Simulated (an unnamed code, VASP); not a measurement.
# Ga: VASP beside the unnamed code

File INCAR:

```
PREC = Accurate
ENCUT = 520
EDIFF = 1E-6
ISMEAR = -1
SIGMA = 0.1
LREAL = False
LASPH = True
NELM = 60
ALGO = Normal
ISIF = 2
LWAVE = False
LCHARG = False
GGA = CA
NBANDS = 34
```

Contents of KPOINTS:

```
regular mesh
0
Gamma
  11 11 10
```

Contents of POSCAR:

```
Ga
1.0
    2.2470769393     -3.7911551056      0.0000000000
    2.2470769393      3.7911551056      0.0000000000
    0.0000000000      0.0000000000      4.4831926866
Ga
4
Direct
    0.8443628362      0.1556371638      0.0859373136
    0.6556371638      0.3443628362      0.5859373136
    0.1556371638      0.8443628362      0.9140626864
    0.3443628362      0.6556371638      0.4140626864
```

Input for the unnamed code:

```yaml
crystal:
  lattice:
    - [2.2470769393, -3.7911551056, 0.0]
    - [2.2470769393, 3.7911551056, 0.0]
    - [0.0, 0.0, 4.4831926866]
  atoms:
    - { symbol: Ga, position: [0.8443628362, 0.1556371638, 0.0859373136] }
    - { symbol: Ga, position: [0.6556371638, 0.3443628362, 0.5859373136] }
    - { symbol: Ga, position: [0.1556371638, 0.8443628362, 0.9140626864] }
    - { symbol: Ga, position: [0.3443628362, 0.6556371638, 0.4140626864] }
hamiltonian:
  xc: lda
  pseudopotentials:
    kind: paw
    paw:
      Ga: "pseudopotentials/Ga.paw"
basis:
  ecutwfc: 420
  fft_grid_basis: typed
kpoints:
  mp_grid: { grid: [11, 11, 10], shift: [0, 0, 0] }
magnetization:
  spin_polarized: false
scf:
  occupations: { method: fermi_dirac, width: 0.1 }
output:
  stress: true
```

Alike in both runs: task single point; functional LDA; k mesh 11 × 11 × 10; occupations fermi-dirac, width 0.1 eV; no spin polarisation.

```csv
,VASP,unnamed code
version,VASP 6.6.1,unnamed code
potentials or method,"VASP PAW LDA potentials, release 64 (Ga_d)","plane waves (420 eV) with PAW, scalar-relativistic"
plane-wave cutoff (eV),520,420
valence electrons in the cell,52,52
```

The unnamed code gave:

```
pressure (GPa)                                                : -2.3
traceless stress, the component that is largest in VASP (GPa) : 0.07
```

Task: Estimate VASP's values.

Result: Pressure (GPa): -2.2; traceless stress, the component that is largest in VASP (GPa): 0.05.

The unnamed code warns that its potentials were made for another functional, while VASP's fit it. LDA's correlation is that of Perdew and Zunger in VASP and of Perdew and Wang (1992) in the unnamed code.
